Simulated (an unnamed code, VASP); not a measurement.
## Two plane-wave programs on Sc3Al

The input INCAR:

```
SYSTEM = Sc3Al
  ALGO = Fast
  EDIFF = 1E-6
  ENCUT = 520
  GGA = PS
  ISIF = 2
  ISMEAR = 0
  LASPH = .True.
  LCHARG = .False.
  LREAL = .False.
  LWAVE = .False.
  NBANDS = 26
  NELM = 100
  PREC = Accurate
  SIGMA = 0.15
```

The input KPOINTS:

```
k-points
0
Gamma
  12 12 12
  0 0 0
```

The input POSCAR:

```
Sc3Al
1.0
    4.3747949987      0.0000000000      0.0000000000
    0.0000000000      4.3747949987      0.0000000000
    0.0000000000      0.0000000000      4.2435511487
Sc Al
3 1
Direct
    0.5000000000      0.0000000000      0.5000000000
    0.0000000000      0.5000000000      0.5000000000
    0.5000000000      0.5000000000      0.0000000000
    0.0000000000      0.0000000000      0.0000000000
```

Input for the unnamed code:

```yaml
crystal:
  lattice:
    - [4.3747949987, 0.0, 0.0]
    - [0.0, 4.3747949987, 0.0]
    - [0.0, 0.0, 4.2435511487]
  atoms:
    - { symbol: Sc, position: [0.5, 0.0, 0.5] }
    - { symbol: Sc, position: [0.0, 0.5, 0.5] }
    - { symbol: Sc, position: [0.5, 0.5, 0.0] }
    - { symbol: Al, position: [0.0, 0.0, 0.0] }
basis:
  ecutwfc: 420
kpoints:
  mp_grid: { grid: [12, 12, 12] }
hamiltonian:
  xc: pbesol
scf:
  occupations: { method: gaussian, width: 0.15 }
output:
  forces: true
  stress: true
  eigenvalues: true
```

Change from the starting cell: strain +0.000 along x and y, -0.030 along z, atoms carried along.

Alike in both runs: task single point; functional PBEsol; k mesh 12 × 12 × 12; occupations gaussian, width 0.15 eV; no spin polarisation.

```csv
,VASP,unnamed code
version,VASP 6.6.1,unnamed code
potentials or method,"VASP PAW PBE potentials, release 64 (Sc_sv, Al)","scalar-relativistic, plane waves, PAW"
plane-wave cutoff (eV),520,420
valence electrons in the cell,36,36
```

|  | VASP | unnamed code | unnamed code less VASP |
| --- | --- | --- | --- |
| gap on the k mesh at the Fermi level (eV) | none | none | - |
| pressure (GPa) | 2.3 | 2.2 | -0.09 |
| traceless stress, the component that is largest in VASP (GPa) | 1.37 | 1.37 | -0.004 |

VASP's potentials were made for PBE, not for PBEsol. A gap of «none» marks a metal or a gap that the smearing closes.

How long it took:

|  | unnamed code | VASP |
| --- | --- | --- |
| wall time | 6.8 s | not given |
| run on | 2 threads | 1 core |
| processor | Arm Neoverse V2 | AMD EPYC 7R13 (Zen 3) |
| launch command | `dft run input.yaml --threads 2 --pin off --max-ram 5120MiB --backend cpu --events-out ev --progress --plain --runs-dir out` | `mpirun -np 1 vasp_std > vasp.out` |

Each run was timed once on a shared host, so it is rough. A time includes anything else that the run computed. The unnamed code was a development build.
